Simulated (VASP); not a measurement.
# Tc (Fd-3m) in VASP: single point with PBE

Aim: the single point of Tc with PBE.

Program: VASP 6.6.1. These are calculated values, not measurements. Logs are shortened: lines on timing, memory, paths and dates and some standing lists are left out, and cuts for length are marked.

## 1. The cell of the first run

It takes space group Fd-3m (No. 227, cubic). The conventional cell has a = 5.540 Å, b = 5.540 Å, c = 5.540 Å, α = 90.00°, β = 90.00°, γ = 90.00°. Within 3.2 Å of Tc (site symmetry -43m) lie 4 Tc at 2.40 Å.

This isn't the form of Tc at room conditions, which is hcp.

## 2. Single point, PBE

INCAR reads:

```
  PREC = Accurate
  ENCUT = 500
  EDIFF = 1E-6
  ISMEAR = -1
  SIGMA = 0.1
  LREAL = F
  LASPH = T
  NELM = 120
  ALGO = Normal
  ISIF = 2
  LWAVE = F
  LCHARG = F
  GGA = PE
  NBANDS = 20
  GGA_COMPAT = F
```

KPOINTS reads:

```
Automatic mesh
0
Gamma
  14 14 14
```

POSCAR reads:

```
Tc
1.0
    0.0000000000      2.7699522998      2.7699522998
    2.7699522998      0.0000000000      2.7699522998
    2.7699522998      2.7699522998      0.0000000000
Tc
2
Direct
    0.0000000000      0.0000000000      0.0000000000
    0.2500000000      0.2500000000      0.2500000000
```

Potentials or basis: VASP PAW PBE potentials, release 64 (Tc_pv).

Command:

```console
> cat potpaw_PBE.64/Tc_pv/POTCAR > POTCAR
> mpirun -np 1 vasp_std > vasp.out
```

OUTCAR:

```text
PREC = Accurate
   ENCUT = 500
   EDIFF = 1E-6
   ISMEAR = -1
   LREAL = F
   LASPH = T
   NELM = 120
   ISIF = 2
   GGA = PE

 ion  position               nearest neighbor table
   1  0.000  0.000  0.000-   2 2.40   2 2.40   2 2.40   2 2.40
   2  0.250  0.250  0.250-   1 2.40   1 2.40   1 2.40   1 2.40

  LATTYP: Found a face centered cubic cell.
 ALAT       =     5.5399045996

  Lattice vectors:

 A1 = (   0.0000000000,   2.7699522998,   2.7699522998)
 A2 = (   2.7699522998,   0.0000000000,   2.7699522998)
 A3 = (   2.7699522998,   2.7699522998,   0.0000000000)

Analysis of symmetry for initial positions (statically):
=====================================================================
 Subroutine PRICEL returns:
 Original cell was already a primitive cell.

 Routine SETGRP: Setting up the symmetry group for a
 face centered cubic supercell.

 Subroutine GETGRP returns: Found 48 space group operations
 (whereof 24 operations were pure point group operations)
 out of a pool of 48 trial point group operations.

The static configuration has the point symmetry T_d .
 The point group associated with its full space group is O_h .

Analysis of symmetry for dynamics (positions and initial velocities):
=====================================================================
 Subroutine PRICEL returns:
 Original cell was already a primitive cell.

 Routine SETGRP: Setting up the symmetry group for a
 face centered cubic supercell.

 Subroutine GETGRP returns: Found 48 space group operations
 (whereof 24 operations were pure point group operations)
 out of a pool of 48 trial point group operations.

The dynamic configuration has the point symmetry T_d .
 The point group associated with its full space group is O_h .

 Subroutine INISYM returns: Found 48 space group operations
 (whereof 24 operations are pure point group operations),
 and found     1 'primitive' translations

----------------------------------------------------------------------------------------

                                     Primitive cell

  volume of cell :      42.5057

  direct lattice vectors                    reciprocal lattice vectors
     0.000000000  2.769952300  2.769952300    -0.180508524  0.180508524  0.180508524
     2.769952300  0.000000000  2.769952300     0.180508524 -0.180508524  0.180508524
     2.769952300  2.769952300  0.000000000     0.180508524  0.180508524 -0.180508524

  length of vectors
     3.917304110  3.917304110  3.917304110     0.312649934  0.312649934  0.312649934

  position of ions in fractional coordinates (direct lattice)
     0.000000000  0.000000000  0.000000000
     0.250000000  0.250000000  0.250000000

  ion indices of the primitive-cell ions
   primitive index   ion index
                 1           1
                 2           2

----------------------------------------------------------------------------------------

 KPOINTS: Automatic mesh

Automatic generation of k-mesh.
 Grid dimensions read from file:
 generate k-points for:   14   14   14

 Generating k-lattice:

  Cartesian coordinates                     Fractional coordinates (reciprocal lattice)
    -0.012893466  0.012893466  0.012893466     0.071428571  0.000000000  0.000000000
     0.012893466 -0.012893466  0.012893466     0.000000000  0.071428571  0.000000000
     0.012893466  0.012893466 -0.012893466     0.000000000  0.000000000  0.071428571

  Length of vectors
     0.022332138  0.022332138  0.022332138

  Shift w.r.t. Gamma in fractional coordinates (k-lattice)
     0.000000000  0.000000000  0.000000000

 Subroutine IBZKPT returns following result:
 ===========================================

 Found    104 irreducible k-points:

 Following reciprocal coordinates:
            Coordinates               Weight
  0.000000  0.000000  0.000000      1.000000
  0.071429  0.000000  0.000000      8.000000
  0.142857  0.000000  0.000000      8.000000
  0.214286  0.000000  0.000000      8.000000
  0.285714  0.000000  0.000000      8.000000
  0.357143  0.000000  0.000000      8.000000
[... 16 lines left out ...]
  0.214286  0.142857  0.000000     24.000000
  0.285714  0.142857  0.000000     24.000000
 [... further k-points ...]
   k-points           NKPTS =    104   k-points in BZ     NKDIM =    104   number of bands    NBANDS=     20
   number of dos      NEDOS =    301   number of ions     NIONS =      2
   total plane-waves  NPLWV =  27000
   dimension x,y,z NGX =    30 NGY =   30 NGZ =   30
   dimension x,y,z NGXF=    60 NGYF=   60 NGZF=   60
   ions per type =               2
   NGX,Y,Z   is equivalent  to a cutoff of  12.73, 12.73, 12.73 a.u.
   NGXF,Y,Z  is equivalent  to a cutoff of  25.46, 25.46, 25.46 a.u.
 SYSTEM =  unknown system
   PREC   = accura    normal or accurate (medium, high low for compatibility)
   ISTART =      0    job   : 0-new  1-cont  2-samecut
   ICHARG =      2    charge: 1-file 2-atom 10-const
   ISPIN  =      1    spin polarized calculation?
   LNONCOLLINEAR =      F non collinear calculations
   LSORBIT =      F    spin-orbit coupling
   LASPH  =      T    aspherical Exc in radial PAW
   ENCUT  =  500.0 eV  36.75 Ry    6.06 a.u.   7.14  7.14  7.14*2*pi/ulx,y,z
   NELM   =    120;   NELMIN=  2; NELMDL= -5     # of ELM steps
   EDIFF  = 0.1E-05   stopping-criterion for ELM
   LREAL  =      F    real-space projection
   EDIFFG = 0.1E-04   stopping-criterion for IOM
   NSW    =      0    number of steps for IOM
   IBRION =     -1    ionic relax: 0-MD 1-quasi-New 2-CG
   NFREE  =      0    steps in history (QN), initial steepest desc. (CG)
   ISIF   =      2    stress and relaxation
   ISYM   =      2    0-nonsym 1-usesym 2-fastsym
   POTIM  = 0.5000    time-step for ionic-motion
   TEBEG  =    0.0;   TEEND  =   0.0 temperature during run
   PSTRESS=    0.0 pullay stress
   NELECT =      26.0000    total number of electrons
   NUPDOWN=      -1.0000    fix difference up-down
   EMIN   =  10.00;   EMAX   =-10.00  energy-range for DOS
   EFERMI =   0.00;   METHOD = LEGACY
   ISMEAR =    -1;   SIGMA  =   0.10  broadening in eV -4-tet -1-fermi 0-gaus
   EFERMI_NEDOS =   21; number of points for ismear=-14 and -15
   IALGO  =     38    algorithm
   IMIX   =      4    mixing-type and parameters
     AMIX     =   0.40;   BMIX     =  1.00
     AMIX_MAG =   1.60;   BMIX_MAG =  1.00
  volume/ion in A,a.u.               =      21.25       143.42
  Fermi-wavevector in a.u.,A,eV,Ry     =   1.389687  2.626128 26.275978  1.931230
  Thomas-Fermi vector in A             =   2.513694
   LORBIT       =      0    0 simple, 1 ext, 2 COOP (PROOUT), +10 PAW based schemes
   GGA     = PE    functional components
   LHFCALC =     F    Hartree Fock is set to
   AEXX    =    0.0000 exact exchange contribution
   IVDW    =     0    specifies the selected vdW correction
   LEPSILON=     F    determine dielectric tensor
   LRPA    =     F    only Hartree local field effects (RPA)
 non-spin polarized calculation
  energy-cutoff  :      500.00
  volume of cell :       42.51
 maximum number of plane-waves:      1106
 NGX is ok and might be reduce to    30

 number of electron      25.9999999 magnetization

 Free energy of the ion-electron system (eV)
  ---------------------------------------------------
  ext. energy  EPLUGINS =         0.00000000
  ---------------------------------------------------
  free energy    TOTEN  =       -17.86634112 eV

  energy without entropy =      -17.80165529  energy(sigma->0) =      -17.83399820

 E-fermi :   7.0381     XC(G=0): -11.1443

 val. band max:        7.0182867394   @ k =  -0.4286   0.0714   0.0000
 cond. band min:       7.0446268345   @ k =   0.1429   0.0714   0.0000
 fundamental gap:      0.0263400951
 Fermi energy:         7.0381242133

 k-point     1 :       0.0000    0.0000    0.0000
  band No.  band energies     occupation
      1     -31.9353      2.00000
      2     -31.9353      2.00000
      3     -31.9353      2.00000
      4     -30.9191      2.00000
      5     -30.9191      2.00000
      6     -30.9191      2.00000
[... 12 lines left out ...]
     19      19.7933      0.00000
     20      19.7933      0.00000

 k-point     2 :       0.0714    0.0000    0.0000
  band No.  band energies     occupation
      1     -31.9416      2.00000
      2     -31.9416      2.00000
      3     -31.9346      2.00000
      4     -30.9203      2.00000
      5     -30.9124      2.00000
      6     -30.9124      2.00000
[... 12 lines left out ...]
     19      19.7879      0.00000
     20      19.7884      0.00000

 k-point     3 :       0.1429    0.0000    0.0000
  band No.  band energies     occupation
      1     -31.9589      2.00000
      2     -31.9589      2.00000
      3     -31.9327      2.00000
      4     -30.9234      2.00000
      5     -30.8939      2.00000
      6     -30.8939      2.00000
[... 12 lines left out ...]
     19      18.7908      0.00000
     20      19.6997      0.00000

 k-point     4 :       0.2143    0.0000    0.0000
  band No.  band energies     occupation
      1     -31.9830      2.00000
      2     -31.9830      2.00000
      3     -31.9307      2.00000
      4     -30.9273      2.00000
      5     -30.8681      2.00000
      6     -30.8681      2.00000
[... 12 lines left out ...]
     19      17.9553      0.00000
     20      19.3460      0.00000

 k-point     5 :       0.2857    0.0000    0.0000
  band No.  band energies     occupation
      1     -32.0085      2.00000
      2     -32.0085      2.00000
      3     -31.9290      2.00000
      4     -30.9311      2.00000
      5     -30.8408      2.00000
      6     -30.8408      2.00000
[... 12 lines left out ...]
     19      17.5620      0.00000
     20      18.8016      0.00000
[... 353 lines left out ...]
      6     -30.8901      2.00000
[... 12 lines left out ...]
     19      19.0178      0.00000
     20      19.9967      0.00000

 k-point    22 :       0.1429    0.1429    0.0000
  band No.  band energies     occupation
      1     -31.9865      2.00000
      2     -31.9865      2.00000
      3     -31.8862      2.00000
      4     -30.9728      2.00000
      5     -30.8647      2.00000
      6     -30.8647      2.00000
[... 12 lines left out ...]
     19      18.3834      0.00000
     20      18.3834      0.00000

 k-point    23 :       0.2143    0.1429    0.0000
  band No.  band energies     occupation
      1     -32.0116      2.00000
      2     -32.0112      2.00000
      3     -31.8640      2.00000
      4     -30.9968      2.00000
      5     -30.8383      2.00000
      6     -30.8382      2.00000
[... 12 lines left out ...]
     19      17.6738      0.00000
     20      17.7010      0.00000

 k-point    24 :       0.2857    0.1429    0.0000
  band No.  band energies     occupation
      1     -32.0411      2.00000
      2     -32.0364      2.00000
      3     -31.8443      2.00000
      4     -31.0173      2.00000
      5     -30.8111      2.00000
      6     -30.8083      2.00000
[... 12 lines left out ...]
     19      17.0667      0.00000
     20      17.3655      0.00000

 [... further k-points ...]

------------------------ aborting loop because EDIFF is reached ----------------------------------------

  FORCE on cell =-STRESS in cart. coord.  units (eV):
  Direction    XX          YY          ZZ          XY          YZ          ZX
  --------------------------------------------------------------------------------------
  -------------------------------------------------------------------------------------
  Total       -0.1168978     -0.1168978     -0.1168978      0.0000000     -0.0000000      0.0000000
  in kB       -4.4062581     -4.4062581     -4.4062581      0.0000000     -0.0000000      0.0000000
  external PRESSURE =      -4.4062581 kB  Pullay stress =       0.0000000 kB

 VOLUME and BASIS-vectors are now :
 -----------------------------------------------------------------------------
  energy-cutoff  :      500.00
  volume of cell :       42.51
      direct lattice vectors                 reciprocal lattice vectors
     0.000000000  2.769952300  2.769952300    -0.180508524  0.180508524  0.180508524
     2.769952300  0.000000000  2.769952300     0.180508524 -0.180508524  0.180508524
     2.769952300  2.769952300  0.000000000     0.180508524  0.180508524 -0.180508524

 POSITION                                       TOTAL-FORCE (eV/Angst)
 -----------------------------------------------------------------------------------
      0.00000      0.00000      0.00000         0.000000      0.000000      0.000000
      1.38498      1.38498      1.38498        -0.000000     -0.000000     -0.000000
 -----------------------------------------------------------------------------------
    total drift:                                0.000000     -0.000000      0.000000

  FREE ENERGIE OF THE ION-ELECTRON SYSTEM (eV)
  ---------------------------------------------------
  free  energy   TOTEN  =       -17.8663411177 eV

  energy  without entropy=      -17.8016552852  energy(sigma->0) =      -17.83399820
```

Wall time 72 s (1 thread of Intel Xeon (Emerald Rapids), shared host); peak memory 0.21 GiB.

What came out:

* Free energy: -17.8663 eV
* Pressure: -0.4 GPa
* Band gap on the k mesh: zero (bands 13 and 14 overlap by 0.98 eV)

The gap in the log of VASP goes by the Fermi energy; the results here count the filled bands.